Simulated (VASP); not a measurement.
Here is a VASP 6.6.1 calculation.

File INCAR:

```
PREC = Accurate
ENCUT = 500
EDIFF = 1E-6
ISMEAR = -1
SIGMA = 0.02
LREAL = False
LASPH = True
NELM = 120
ALGO = Normal
ISIF = 2
LWAVE = False
LCHARG = False
GGA = PE
NBANDS = 11
GGA_COMPAT = False
```

The input KPOINTS:

```
Automatic mesh
0
Gamma
  12 12 12
```

Contents of POSCAR:

```
Pd
1.0
    0.0000000000      1.9528092299      1.9528092299
    1.9528092299      0.0000000000      1.9528092299
    1.9528092299      1.9528092299      0.0000000000
Pd
1
Direct
    0.0000000000      0.0000000000      0.0000000000
```

Potentials or basis: VASP PAW PBE potentials, release 64 (Pd).

Run with:

```bash
$ cat potpaw_PBE.64/Pd/POTCAR > POTCAR
$ mpirun -np 1 vasp_std > vasp.out
```

**Question.** Predict the band gap on the k mesh.

**Answer.** Zero (bands 5 and 6 overlap by 1.56 eV).

**Question.** What does it give for the pressure?

**Answer.** 4.7 GPa.

Caveat: the cell stands under pressure.

The PBE single point behind this needed 6.9 s of wall time on one MPI rank of Intel Xeon 8481C. The host was shared with other jobs.
